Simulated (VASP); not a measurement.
B15P16 (a cell with a defect), 31 atoms in the cell. The cell holds a defect, 31 atoms: a = 7.878 Å, b = 7.878 Å, c = 7.878 Å, α = 109.47°, β = 109.47°, γ = 109.47°. 

* Program: VASP 6.6.1
* Task: single point
* Functional: PBE
* Potentials or basis: VASP PAW PBE potentials, release 64 (B, P)
* Cutoff: 420 eV
* k mesh: 1 × 1 × 1
* Occupations: fermi-dirac, width 0.01 eV
* Spin: collinear spin
* Fixed moment: 2 μB
* Dipole correction: no
* Charge: -1
* Further INCAR settings: LREAL = Auto; ALGO = Normal; EDIFF = 1e-06; NBANDS = 88; NELECT = 126.0

Potentials or basis: VASP PAW PBE potentials, release 64 (B, P).

Command:

```bash
$ cat potpaw_PBE.64/B/POTCAR potpaw_PBE.64/P/POTCAR > POTCAR
$ mpirun -np 1 vasp_gam > vasp.out
```

Hardware: 1 thread of Intel Xeon 8481C, on a shared host.

How long does it take, and how much memory?

It took 2.6 min on 1 thread of Intel Xeon 8481C (shared host), peak memory 0.47 GiB. Counts: scf iterations 17, k points 1.
